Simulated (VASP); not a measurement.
# Be3ZnTe4 (I4/mmm) in VASP: notebook

The runs below take Be3ZnTe4 through relaxation of cell and atoms, single point, with PBE.

Program: VASP 6.6.1. These are calculated values, not measurements. Logs are shortened: lines on timing, memory, paths and dates and some standing lists are left out, and cuts for length are marked.

### 1 The cell of the first run

Symmetry: I4/mmm, No. 139, tetragonal system. Conventional cell: a = 5.590 Å, b = 5.590 Å, c = 11.180 Å, α = 90.00°, β = 90.00°, γ = 90.00°. Be (site symmetry -4m2) has 6 Te at 2.79 Å within 3.7 Å. Within 3.7 Å of Be (site symmetry 4/mmm) lie 6 Te at 2.79 Å. Within 3.7 Å of Zn (site symmetry 4/mmm) lie 6 Te at 2.79 Å. Within 3.7 Å of Te (site symmetry mmm) lie 4 Be at 2.79 Å and 2 Zn at 2.79 Å. Within 3.7 Å of Te (site symmetry 4mm) lie 5 Be at 2.79 Å and 1 Zn at 2.79 Å.

### 2 Relaxation of cell and atoms, PBE

INCAR

```
  PREC = Accurate
  ENCUT = 600
  EDIFF = 1E-7
  ISMEAR = 0
  SIGMA = 0.1
  LREAL = False
  LASPH = True
  NELM = 120
  ALGO = Normal
  ISIF = 3
  LWAVE = False
  LCHARG = False
  GGA = PE
  IBRION = 2
  NSW = 90
  EDIFFG = -0.04
  GGA_COMPAT = False
  NELMIN = 4
```

KPOINTS

```
Automatic mesh
0
Gamma
  4 4 4
```

POSCAR

```
Be3ZnTe4
1.0
   -2.7949161100      2.7949161100      5.5898322100
    2.7949161100     -2.7949161100      5.5898322100
    2.7949161100      2.7949161100     -5.5898322100
Be Zn Te
3 1 4
Direct
    0.7500000000      0.2500000000      0.5000000000
    0.2500000000      0.7500000000      0.5000000000
    0.0000000000      0.0000000000      0.0000000000
    0.5000000000      0.5000000000      0.0000000000
    0.5000000000      0.0000000000      0.5000000000
    0.0000000000      0.5000000000      0.5000000000
    0.2500000000      0.2500000000      0.0000000000
    0.7500000000      0.7500000000      0.0000000000
```

Potentials or basis: VASP PAW PBE potentials, release 64 (Be, Zn, Te).

The run is started by

```sh
$ cat potpaw_PBE.64/Be/POTCAR potpaw_PBE.64/Zn/POTCAR potpaw_PBE.64/Te/POTCAR > POTCAR
$ mpirun -np 1 vasp_std > vasp.out
```

OUTCAR:

```text
PREC = Accurate
   ENCUT = 600
   EDIFF = 1E-7
   ISMEAR = 0
   LREAL = False
   LASPH = True
   NELM = 120
   ISIF = 3
   GGA = PE
   IBRION = 2
   NSW = 90
   EDIFFG = -0.04
   NELMIN = 4

 ion  position               nearest neighbor table
   1  0.750  0.250  0.500-   5 2.79   6 2.79   7 2.79   8 2.79   8 2.79   7 2.79
   2  0.250  0.750  0.500-   5 2.79   6 2.79   7 2.79   8 2.79   7 2.79   8 2.79
   3  0.000  0.000  0.000-   7 2.79   8 2.79   5 2.79   6 2.79   6 2.79   5 2.79
   4  0.500  0.500  0.000-   7 2.79   8 2.79   5 2.79   6 2.79   5 2.79   6 2.79
   5  0.500  0.000  0.500-   1 2.79   2 2.79   3 2.79   4 2.79   4 2.79   3 2.79
   6  0.000  0.500  0.500-   1 2.79   2 2.79   3 2.79   4 2.79   3 2.79   4 2.79
   7  0.250  0.250  0.000-   3 2.79   4 2.79   1 2.79   2 2.79   2 2.79   1 2.79
   8  0.750  0.750  0.000-   3 2.79   4 2.79   1 2.79   2 2.79   1 2.79   2 2.79

  LATTYP: Found a body centered tetragonal cell.
 ALAT       =     5.5898322200
 C/A-ratio  =     1.9999999964

  Lattice vectors:

 A1 = (  -2.7949161100,   2.7949161100,   5.5898322100)
 A2 = (   2.7949161100,  -2.7949161100,   5.5898322100)
 A3 = (   2.7949161100,   2.7949161100,  -5.5898322100)

Analysis of symmetry for initial positions (statically):
=====================================================================
 Subroutine PRICEL returns:
 Original cell was already a primitive cell.

 Routine SETGRP: Setting up the symmetry group for a
 body centered tetragonal supercell.

 Subroutine GETGRP returns: Found 16 space group operations
 (whereof 16 operations were pure point group operations)
 out of a pool of 16 trial point group operations.

The static configuration has the point symmetry D_4h.

Analysis of symmetry for dynamics (positions and initial velocities):
=====================================================================
 Subroutine PRICEL returns:
 Original cell was already a primitive cell.

 Routine SETGRP: Setting up the symmetry group for a
 body centered tetragonal supercell.

 Subroutine GETGRP returns: Found 16 space group operations
 (whereof 16 operations were pure point group operations)
 out of a pool of 16 trial point group operations.

The dynamic configuration has the point symmetry D_4h.

 Subroutine INISYM returns: Found 16 space group operations
 (whereof 16 operations are pure point group operations),
 and found     1 'primitive' translations

[... 98 lines left out ...]
   IBRION =      2    ionic relax: 0-MD 1-quasi-New 2-CG
   NFREE  =      1    steps in history (QN), initial steepest desc. (CG)
   ISIF   =      3    stress and relaxation
   ISYM   =      2    0-nonsym 1-usesym 2-fastsym
   POTIM  = 0.5000    time-step for ionic-motion
   TEBEG  =    0.0;   TEEND  =   0.0 temperature during run
   PSTRESS=    0.0 pullay stress
   NELECT =      42.0000    total number of electrons
   NUPDOWN=      -1.0000    fix difference up-down
   EMIN   =  10.00;   EMAX   =-10.00  energy-range for DOS
   EFERMI =   0.00;   METHOD = LEGACY
   ISMEAR =     0;   SIGMA  =   0.10  broadening in eV -4-tet -1-fermi 0-gaus
   EFERMI_NEDOS =   21; number of points for ismear=-14 and -15
   IALGO  =     38    algorithm
   IMIX   =      4    mixing-type and parameters
     AMIX     =   0.40;   BMIX     =  1.00
     AMIX_MAG =   1.60;   BMIX_MAG =  1.00
  volume/ion in A,a.u.               =      21.83       147.33
  Fermi-wavevector in a.u.,A,eV,Ry     =   1.018027  1.923791 14.100783  1.036378
  Thomas-Fermi vector in A             =   2.151461
   LORBIT       =      0    0 simple, 1 ext, 2 COOP (PROOUT), +10 PAW based schemes
   GGA     = PE    functional components
   LHFCALC =     F    Hartree Fock is set to
   AEXX    =    0.0000 exact exchange contribution
   IVDW    =     0    specifies the selected vdW correction
   LEPSILON=     F    determine dielectric tensor
   LRPA    =     F    only Hartree local field effects (RPA)
 conjugate gradient relaxation of ions
 non-spin polarized calculation
 Gauss-broadening in eV      SIGMA  =   0.10
  energy-cutoff  :      600.00
  volume of cell :      174.66
 maximum number of plane-waves:      5851
 NGX is ok and might be reduce to    56
   NGX = 27   NGY = 27   NGZ = 27

--------------------------------------- Ionic step        1  -------------------------------------------

 number of electron      42.0000008 magnetization

 Free energy of the ion-electron system (eV)
  ---------------------------------------------------
  ext. energy  EPLUGINS =         0.00000000
  ---------------------------------------------------
  free energy    TOTEN  =       -23.96498331 eV

  energy without entropy =      -23.95039795  energy(sigma->0) =      -23.95769063

------------------------ aborting loop because EDIFF is reached ----------------------------------------

  FORCE on cell =-STRESS in cart. coord.  units (eV):
  Direction    XX          YY          ZZ          XY          YZ          ZX
  --------------------------------------------------------------------------------------
  -------------------------------------------------------------------------------------
  Total       -3.5127199     -3.5127199     -3.5379305      0.0000000      0.0000000      0.0000000
  in kB      -32.2223923    -32.2223923    -32.4536507      0.0000000      0.0000000      0.0000000
  external PRESSURE =     -32.2994785 kB  Pullay stress =       0.0000000 kB
[... 113 lines left out ...]
--------------------------------------- Ionic step        4  -------------------------------------------

 number of electron      41.9999993 magnetization

 E-fermi :   6.5723     XC(G=0): -10.0016

 val. band max:        6.5435458467   @ k =   0.5000   0.5000   0.0000
 cond. band min:       6.5988473348   @ k =   0.5000   0.5000   0.0000
 fundamental gap:      0.0553014882
 Fermi energy:         6.5722762724

 k-point     1 :       0.0000    0.0000    0.0000
  band No.  band energies     occupation
      1      -6.4760      2.00000
      2      -4.1371      2.00000
      3      -4.0517      2.00000
      4      -3.8385      2.00000
      5      -0.6829      2.00000
      6      -0.6829      2.00000
[... 533 lines left out ...]
--------------------------------------- Ionic step        8  -------------------------------------------

 number of electron      41.9999994 magnetization

 Free energy of the ion-electron system (eV)
  ---------------------------------------------------
  ext. energy  EPLUGINS =         0.00000000
  ---------------------------------------------------
  free energy    TOTEN  =       -24.23766382 eV

  energy without entropy =      -24.23291896  energy(sigma->0) =      -24.23529139

 E-fermi :   6.4531     XC(G=0):  -9.9460

 val. band max:        6.4340683239   @ k =   0.5000   0.5000   0.0000
 cond. band min:       6.5868647566   @ k =  -0.2500   0.5000   0.2500
 fundamental gap:      0.1527964326
 Fermi energy:         6.4531433772

 k-point     1 :       0.0000    0.0000    0.0000
  band No.  band energies     occupation
      1      -6.5402      2.00000
      2      -4.2596      2.00000
      3      -4.1087      2.00000
      4      -3.9990      2.00000
      5      -0.7842      2.00000
      6      -0.7842      2.00000
[... 401 lines left out ...]
  FREE ENERGIE OF THE ION-ELECTRON SYSTEM (eV)
  ---------------------------------------------------
  free  energy   TOTEN  =       -24.2376638169 eV

  energy  without entropy=      -24.2329189641  energy(sigma->0) =      -24.23529139

 reached required accuracy - stopping structural energy minimisation
```

Run time: 20 min. Hardware: 1 thread of Intel Xeon 8259CL, shared host; peak memory 0.5 GiB.

Results:

```yaml
Free_energy: -24.2377 eV
Relaxed_volume: 20.61 Å³/atom
Relaxed_cell: a = 6.701 Å, b = 6.701 Å, c = 6.701 Å, α = 131.59°, β = 131.59°, γ = 70.88°
Space_group_after_relaxing_to_0.1_Å: I4/mmm (No. 139)
Energy_gained_by_relaxing: 34.1 meV/atom
Ionic_steps: 8
Pressure_after_relaxing: 0.0 GPa
Largest_force_after_relaxing: 0.025 eV/Å
Band_gap_on_the_k_mesh: zero (bands 21 and 22 overlap by 1.67 eV)
```

Forces on the atoms (eV/Å):
```
Be   0.000  0.000  0.000
Be   0.000  0.000  0.000
Be   0.000  0.000  0.000
Zn   0.000  0.000  0.000
Te   0.000  0.000  0.000
Te   0.000  0.000  0.000
Te   0.000  0.000 -0.025
Te   0.000  0.000  0.025
```

The path:
```
step  energy change (eV)  largest force (eV/Å)  pressure (GPa)  volume (Å³)
   1              0.0000                0.7197           -3.23       174.66
   2             -0.1543                0.7086            0.37       163.77
   3             -0.1554                0.7040            0.75       162.80
   4             -0.2082                0.5314            0.68       162.83
   5             -0.2678                0.0424            0.80       162.93
   6             -0.2681                0.0067            0.77       162.93
   7             -0.2696                0.0390           -0.60       166.47
   8             -0.2727                0.0248            0.00       164.87
```

Final structure:
```xyz
8
Lattice="-2.7476 2.7476 5.4597 2.7476 -2.7476 5.4597 2.7476 2.7476 -5.4597" Properties=species:S:1:pos:R:3 pbc="T T T"
Be    0.0000    2.7476    2.7299
Be    2.7476    0.0000    2.7299
Be    0.0000    0.0000    0.0000
Zn    0.0000    0.0000    5.4597
Te    0.0000    2.7476    0.0000
Te    2.7476    0.0000    0.0000
Te    0.0000    0.0000    2.5461
Te    0.0000    0.0000    8.3733
```

Caveat: spin-orbit coupling is left out, which moves the levels of the heavy elements.

### 3 Single point, PBE

This run uses another cell than the first one, of 20.59 Å³/atom.

INCAR

```
PREC = Accurate
ENCUT = 600
EDIFF = 1E-6
ISMEAR = 0
SIGMA = 0.1
LREAL = F
LASPH = T
NELM = 120
ALGO = Normal
ISIF = 2
LWAVE = F
LCHARG = T
GGA = PE
LELF = T
LVHAR = T
NBANDS = 31
GGA_COMPAT = F
```

KPOINTS

```
regular mesh
0
Gamma
  10 10 10
```

POSCAR

```
Be3ZnTe4
1.0
   -2.7464778832      2.7464778832      5.4586629236
    2.7464778832     -2.7464778832      5.4586629236
    2.7464778832      2.7464778832     -5.4586629236
Be Zn Te
3 1 4
Direct
    0.7500000000      0.2500000000      0.5000000000
    0.2500000000      0.7500000000      0.5000000000
    0.0000000000      0.0000000000      0.0000000000
    0.5000000000      0.5000000000      0.0000000000
    0.5000000000      0.0000000000      0.5000000000
    0.0000000000      0.5000000000      0.5000000000
    0.2341426585      0.2341426585      0.0000000000
    0.7658573415      0.7658573415      0.0000000000
```

Potentials or basis: VASP PAW PBE potentials, release 64 (Be, Zn, Te).

The run is started by

```sh
$ cat potpaw_PBE.64/Be/POTCAR potpaw_PBE.64/Zn/POTCAR potpaw_PBE.64/Te/POTCAR > POTCAR
$ mpirun -np 1 vasp_std > vasp.out
```

Wall time 24 min (1 thread of Intel Xeon 8259CL, shared host); peak memory 0.83 GiB.

It converged, with:

| Quantity | Value |
| --- | --- |
| Free energy | -24.2347 eV |
| Pressure | 0.1 GPa |
| Band gap on the k mesh | zero (bands 21 and 22 overlap by 1.71 eV) |

Levels at points of the mesh, in eV from the Fermi level:
```
           k point  band 18  band 19  band 20  band 21  band 22  band 23  band 24  band 25
(0.00, 0.00, 0.00)    -2.76    -1.26    -0.39    -0.16    -0.16     2.24     3.15     3.35
(0.50, 0.00, 0.00)    -2.11    -1.96    -0.90    -0.76     1.56     2.09     2.59     2.71
(0.50, 0.50, 0.00)    -0.21    -0.18    -0.09     0.01     2.00     2.18     2.38     2.45
(0.50, 0.50, 0.50)    -1.76    -1.76    -1.74    -1.74    -1.42    -0.90     1.08     1.55
```

Caveat: spin-orbit coupling is left out, which moves the levels of the heavy elements.
